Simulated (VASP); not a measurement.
# AlN (P6_3mc) in VASP: notebook, part 3 of 3

VASP 6.6.1.

## Step 5: Relaxation of cell and atoms, PBEsol

Contents of INCAR:

```
SYSTEM = AlN
PREC = Accurate
ENCUT = 600
EDIFF = 1E-6
ISMEAR = 0
SIGMA = 0.02
LREAL = .False.
LASPH = .True.
NELM = 80
ALGO = Normal
ISIF = 3
LWAVE = .False.
LCHARG = .False.
GGA = PS
IBRION = 2
NSW = 100
EDIFFG = -0.005
```

Contents of KPOINTS:

```
Automatic mesh
0
Gamma
  9 9 6
  0 0 0
```

Contents of POSCAR:

```
AlN
1.0
    3.0972944900      0.0000000000      0.0000000000
   -1.5486472500      2.6823357100      0.0000000000
    0.0000000000      0.0000000000      5.0316425600
Al N
2 2
Direct
    0.3333333300      0.6666666700      0.0000000000
    0.6666666700      0.3333333300      0.5000000000
    0.3333333300      0.6666666700      0.3750000000
    0.6666666700      0.3333333300      0.8750000000
```

Potentials or basis: VASP PAW PBE potentials, release 64 (Al, N).

Started as:

```
$ cat potpaw_PBE.64/Al/POTCAR potpaw_PBE.64/N/POTCAR > POTCAR
$ mpirun -np 1 vasp_std > vasp.out
```

OUTCAR:

```text
SYSTEM = AlN
   PREC = Accurate
   ENCUT = 600
   EDIFF = 1E-6
   ISMEAR = 0
   LREAL = .False.
   LASPH = .True.
   NELM = 80
   ISIF = 3
   GGA = PS
   IBRION = 2
   NSW = 100
   EDIFFG = -0.005

 ion  position               nearest neighbor table
   1  0.333  0.667  0.000-   3 1.89   4 1.90   4 1.90   4 1.90   2 3.09   2 3.09   2 3.09   2 3.09
                             2 3.09   2 3.09
   2  0.667  0.333  0.500-   4 1.89   3 1.90   3 1.90   3 1.90   1 3.09   1 3.09   1 3.09   1 3.09
                             1 3.09   1 3.09
   3  0.333  0.667  0.375-   1 1.89   2 1.90   2 1.90   2 1.90
   4  0.667  0.333  0.875-   2 1.89   1 1.90   1 1.90   1 1.90

  LATTYP: Found a hexagonal cell.
 ALAT       =     3.0972944900
 C/A-ratio  =     1.6245283024

  Lattice vectors:

 A1 = (   3.0972944900,   0.0000000000,   0.0000000000)
 A2 = (  -1.5486472500,   2.6823357100,   0.0000000000)
 A3 = (   0.0000000000,   0.0000000000,   5.0316425600)

Analysis of symmetry for initial positions (statically):
=====================================================================
 Subroutine PRICEL returns:
 Original cell was already a primitive cell.

 Routine SETGRP: Setting up the symmetry group for a
 hexagonal supercell.

 Subroutine GETGRP returns: Found 12 space group operations
 (whereof  6 operations were pure point group operations)
 out of a pool of 24 trial point group operations.

The static configuration has the point symmetry C_3v.
 The point group associated with its full space group is C_6v.

Analysis of symmetry for dynamics (positions and initial velocities):
=====================================================================
 Subroutine PRICEL returns:
 Original cell was already a primitive cell.

 Routine SETGRP: Setting up the symmetry group for a
 hexagonal supercell.

 Subroutine GETGRP returns: Found 12 space group operations
 (whereof  6 operations were pure point group operations)
 out of a pool of 24 trial point group operations.

The dynamic configuration has the point symmetry C_3v.
[... 140 lines left out ...]
 maximum number of plane-waves:      1412
 NGX is ok and might be reduce to    28
   NGX = 13   NGY = 13   NGZ = 21

--------------------------------------- Ionic step        1  -------------------------------------------

 number of electron      16.0000003 magnetization

 Free energy of the ion-electron system (eV)
  ---------------------------------------------------
  ext. energy  EPLUGINS =         0.00000000
  ---------------------------------------------------
  free energy    TOTEN  =       -31.30435902 eV

  energy without entropy =      -31.30435902  energy(sigma->0) =      -31.30435902

------------------------ aborting loop because EDIFF is reached ----------------------------------------

  FORCE on cell =-STRESS in cart. coord.  units (eV):
  Direction    XX          YY          ZZ          XY          YZ          ZX
  --------------------------------------------------------------------------------------
  -------------------------------------------------------------------------------------
  Total        0.1644383      0.1644383     -0.1657650     -0.0000000      0.0000000      0.0000000
  in kB        6.3024324      6.3024324     -6.3532817     -0.0000000      0.0000000      0.0000000
  external PRESSURE =       2.0838611 kB  Pullay stress =       0.0000000 kB
[... 253 lines left out ...]
--------------------------------------- Ionic step        8  -------------------------------------------

 number of electron      16.0000001 magnetization

 Free energy of the ion-electron system (eV)
  ---------------------------------------------------
  ext. energy  EPLUGINS =         0.00000000
  ---------------------------------------------------
  free energy    TOTEN  =       -31.31568714 eV

  energy without entropy =      -31.31568714  energy(sigma->0) =      -31.31568714

 E-fermi :   6.2029     XC(G=0): -11.1031

 val. band max:        6.0572095958   @ k =   0.0000   0.0000   0.0000
 cond. band min:      10.1771770840   @ k =   0.0000   0.0000   0.0000
 fundamental gap:      4.1199674882
 Fermi energy:         6.2029304613

 k-point     1 :       0.0000    0.0000    0.0000
  band No.  band energies     occupation
      1      -9.1085      2.00000
      2      -6.9270      2.00000
      3       0.0036      2.00000
      4       5.1811      2.00000
      5       5.1811      2.00000
      6       5.8350      2.00000
      7       5.8350      2.00000
      8       6.0572      2.00000
      9      10.1772      0.00000
     10      12.6138      0.00000
     11      16.5556      0.00000
     12      17.0845      0.00000
[... 331 lines left out ...]
 k-point    24 :       0.3333    0.3333    0.1667
  band No.  band energies     occupation
      1      -6.5602      2.00000
      2      -6.5602      2.00000
      3       1.2872      2.00000
      4       1.8482      2.00000
      5       1.8482      2.00000
      6       3.3264      2.00000
      7       4.1627      2.00000
      8       4.1627      2.00000
      9      11.3518      0.00000
     10      14.2233      0.00000
     11      15.0609      0.00000
     12      15.0609      0.00000

 [... further k-points ...]
[... 5 lines left out ...]
  --------------------------------------------------------------------------------------
  -------------------------------------------------------------------------------------
  Total        0.0089559      0.0089559     -0.0033729     -0.0000000      0.0000000     -0.0000000
  in kB        0.3431913      0.3431913     -0.1292508     -0.0000000      0.0000000     -0.0000000
  external PRESSURE =       0.1857106 kB  Pullay stress =       0.0000000 kB
[... 19 lines left out ...]
  FREE ENERGIE OF THE ION-ELECTRON SYSTEM (eV)
  ---------------------------------------------------
  free  energy   TOTEN  =       -31.3156871429 eV

  energy  without entropy=      -31.3156871429  energy(sigma->0) =      -31.31568714

 reached required accuracy - stopping structural energy minimisation
```

Wall time 71 s (1 thread of Intel Xeon Platinum 8375C at 2.90GHz (Ice Lake), shared host); peak memory 0.18 GiB.

What came out:

```yaml
Free_energy: -31.3157 eV
Relaxed_volume: 10.45 Å³/atom
Relaxed_cell: a = 3.113 Å, b = 3.113 Å, c = 4.983 Å, α = 90.00°, β = 90.00°, γ = 120.00°
Space_group_after_relaxing_to_0.05_Å: P6_3mc (No. 186)
Energy_gained_by_relaxing: 2.8 meV/atom
Ionic_steps: 8
Pressure_after_relaxing: 0.0 GPa
Band_gap_on_the_k_mesh: 4.12 eV, direct
```

Forces in eV/Å, atoms in the order of the input:
```
Al   0.000  0.000 -0.002
Al   0.000  0.000 -0.002
N    0.000  0.000  0.002
N    0.000  0.000  0.002
```

The path:
| step | energy change (eV) | largest force (eV/Å) | pressure (GPa) | volume (Å³) |
| --- | --- | --- | --- | --- |
| 1 | 0.0000 | 0.2853 | 0.21 | 41.80 |
| 2 | -0.0083 | 0.0337 | -0.23 | 41.88 |
| 3 | -0.0084 | 0.0394 | -0.23 | 41.89 |
| 4 | -0.0113 | 0.0157 | -0.08 | 41.83 |
| 5 | -0.0113 | 0.0083 | -0.10 | 41.83 |
| 6 | -0.0113 | 0.0075 | -0.10 | 41.84 |
| 7 | -0.0113 | 0.0011 | 0.09 | 41.79 |
| 8 | -0.0113 | 0.0020 | 0.02 | 41.81 |

Final structure:
```xyz
4
Lattice="3.1127 0.0000 0.0000 -1.5564 2.6957 0.0000 0.0000 0.0000 4.9827" Properties=species:S:1:pos:R:3 pbc="T T T"
Al    0.0000    1.7971    4.9655
Al    1.5564    0.8986    2.4741
N     0.0000    1.7971    1.8858
N     1.5564    0.8986    4.3772
```

Levels at points of the mesh, in eV from the valence-band top:
```
           k point  band 6  band 7  band 8  band 9  band 10  band 11
(0.00, 0.00, 0.00)   -0.22   -0.22    0.00    4.12     6.56    10.50
(0.00, 0.00, 0.50)   -0.56   -0.56   -0.56    6.37     6.37    10.20
```

Caveat: the PAW data sets were made with another functional, which shifts forces and pressure a little. A k mesh can miss the band edges.

## Step 6: Single point, PBE0

Contents of POSCAR:

```
AlN
1.0
    3.1137832728      0.0000000029      0.0000000000
   -1.5568916389      2.6966154147      0.0000000000
    0.0000000000      0.0000000000      4.9835883024
Al N
2 2
Direct
    0.3333333333      0.6666666667     -0.0034913258
    0.6666666667      0.3333333333      0.4965086742
    0.3333333333      0.6666666667      0.3784913258
    0.6666666667      0.3333333333      0.8784913258
```

Contents of INCAR.step1:

```
SYSTEM = AlN
PREC = Accurate ; ENCUT = 520
EDIFF = 1E-5 ; ISMEAR = 0
SIGMA = 0.01 ; LREAL = .FALSE.
LASPH = .TRUE. ; NELM = 80
ALGO = Normal ; ISIF = 2
LWAVE = .TRUE. ; GGA = PE
NBANDS = 16
```

Contents of INCAR.step2:

```
SYSTEM = AlN
PREC = Accurate ; ENCUT = 520
EDIFF = 1E-6 ; ISMEAR = 0
SIGMA = 0.01 ; LREAL = .FALSE.
LASPH = .TRUE. ; NELM = 80
ALGO = Normal ; ISIF = 2
LWAVE = .FALSE. ; LCHARG = .TRUE.
GGA = PE ; LHFCALC = .TRUE.
AEXX = 0.25 ; PRECFOCK = Normal
LELF = .TRUE. ; LVHAR = .TRUE.
ISTART = 1 ; NBANDS = 16
```

Contents of KPOINTS:

```
Automatic mesh
0
G
  6 6 4
  0 0 0
```

Potentials or basis: VASP PAW PBE potentials, release 64 (Al, N).

Started as:

```
$ cat potpaw_PBE.64/Al/POTCAR potpaw_PBE.64/N/POTCAR > POTCAR
$ cp INCAR.step1 INCAR
$ mpirun -np 1 vasp_std > vasp.out
$ cp INCAR.step2 INCAR
$ mpirun -np 1 vasp_std > vasp.out
```

Run time: 22 min. Hardware: 1 thread of Intel Xeon Platinum 8488C (Sapphire Rapids), shared host; peak memory 0.17 GiB.

It converged, with:

```yaml
Free_energy: -36.7415 eV
Pressure: -2.0 GPa
Largest_force: 0.006 eV/Å
Band_gap_on_the_k_mesh: 6.27 eV, direct
```

Forces on the atoms (eV/Å):
```
Al   0.000  0.000  0.006
Al   0.000  0.000  0.006
N    0.000  0.000 -0.006
N    0.000  0.000 -0.006
```

Stress tensor (GPa, compression positive):
```
-2.05  0.00  0.00
 0.00 -2.05  0.00
 0.00  0.00 -1.86
```

Levels at points of the mesh, in eV from the valence-band top:
```
           k point  band 6  band 7  band 8  band 9  band 10  band 11
(0.00, 0.00, 0.00)   -0.25   -0.25    0.00    6.27     8.86    13.22
(0.50, 0.00, 0.00)   -2.32   -1.91   -0.78    7.91     7.92    10.46
(0.00, 0.00, 0.50)   -0.62   -0.62   -0.62    8.68     8.68    12.75
(0.50, 0.00, 0.50)   -1.64   -1.50   -1.50    7.39     7.39    11.53
```

Caveat: the PAW data sets were made with another functional, which shifts forces and pressure a little.

## Step 7: The runs side by side

```tsv
task	level	cell	k mesh	cutoff (eV)	smearing	grid for exact exchange (PRECFOCK)	gap on the mesh (eV)	pressure (GPa)	largest force (eV/Å)
single point	PBEsol	a = 3.097, b = 3.097, c = 5.032 Å, angles 90.0, 90.0, 120.0°, 4 atoms	6 × 6 × 4	520	gaussian 0.1 eV	-	4.25	0.4	0.29
single point	PBEsol	a = 3.114, b = 3.114, c = 4.984 Å, angles 90.0, 90.0, 120.0°, 4 atoms	9 × 9 × 6	520	gaussian 0.02 eV	-	4.11	0.0	-
single point	r2SCAN	a = 3.114, b = 3.114, c = 4.984 Å, angles 90.0, 90.0, 120.0°, 4 atoms	9 × 9 × 6	520	gaussian 0.02 eV	-	4.86	-1.6	0.01
relaxation of cell and atoms	PBEsol	relaxed from a = 3.097, b = 3.097, c = 5.032 Å, angles 90.0, 90.0, 120.0°, 4 atoms	9 × 9 × 6	600	gaussian 0.02 eV	-	4.12	0.0	-
single point	PBE0	a = 3.114, b = 3.114, c = 4.984 Å, angles 90.0, 90.0, 120.0°, 4 atoms	6 × 6 × 4	520	gaussian 0.01 eV	Normal	6.27	-2.0	0.01
```

Alike in all rows: potentials or basis VASP PAW PBE potentials, release 64 (Al, N); no spin polarisation.

Caveats: the PAW data sets were made with another functional, which shifts forces and pressure a little.

Absolute energies hang on the potentials; compare differences alone.
